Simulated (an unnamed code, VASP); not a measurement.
## One calculation of Bi5Au, two programs

```xyz
12
Lattice="-4.4354 -3.5217 2.7915 -4.4348 2.7994 -3.5155 1.1215 -6.7977 -6.8222" Properties=species:S:1:pos:R:3 pbc="T T T"
Au   -0.7046   -4.7743   -4.7955
Au   -4.7889   -7.1638   -7.1678
Bi   -5.1300   -5.1678   -5.1986
Bi   -2.9414   -3.2314   -6.4192
Bi   -2.9414   -6.4247   -3.2933
Bi   -5.5879   -2.3279   -2.3069
Bi   -3.3208   -0.9723   -4.1383
Bi   -3.2943   -4.1680   -1.0029
Bi   -1.0271   -2.8128   -2.8346
Bi   -2.5521   -5.5136   -8.6701
Bi   -3.6736   -1.9091    1.2780
Bi   -1.4849    0.0276    0.0578
```

Alike in both runs: functional PBE; k mesh 3 × 3 × 2; occupations gaussian, width 0.1 eV; no spin polarisation.

The unnamed code relaxed the structure, and its values are those at the end. VASP's run is a single point on that final structure, the one shown.

```csv
,VASP,unnamed code
version,VASP 6.6.1,unnamed code
potentials or method,"VASP PAW PBE potentials, release 64 (Au, Bi_d)","scalar-relativistic, plane waves, PAW"
plane-wave cutoff (eV),520,420
valence electrons in the cell,172,188
```

|  | VASP | unnamed code | unnamed code less VASP |
| --- | --- | --- | --- |
| gap on the k mesh at the Fermi level (eV) | none | none | - |
| pressure (GPa) | -0.1 | 0.0 | +0.07 |
| rms of the force components (eV/Å) | 0.004 | 0.004 | 0.0000 |

A gap of «none» marks a metal or a gap that the smearing closes. VASP's potentials hold 172 valence electrons a cell and the unnamed code's 188, so a difference there can come from the potentials and not from the codes.

Neither program's run includes spin-orbit coupling.

Cost of the runs:

- unnamed code: 110 s of wall time on 4 threads of an Intel Xeon 6975P-C (Granite Rapids), started by `dft run input.yaml --threads 4 --pin off --max-ram 9216MiB --backend cpu --events-out ev --progress --plain --runs-dir out`.

Each time is that of a single run on a host shared with other jobs, which can slow it. The unnamed code's time covers its whole relaxation, of 16 steps. The unnamed code was a development build.
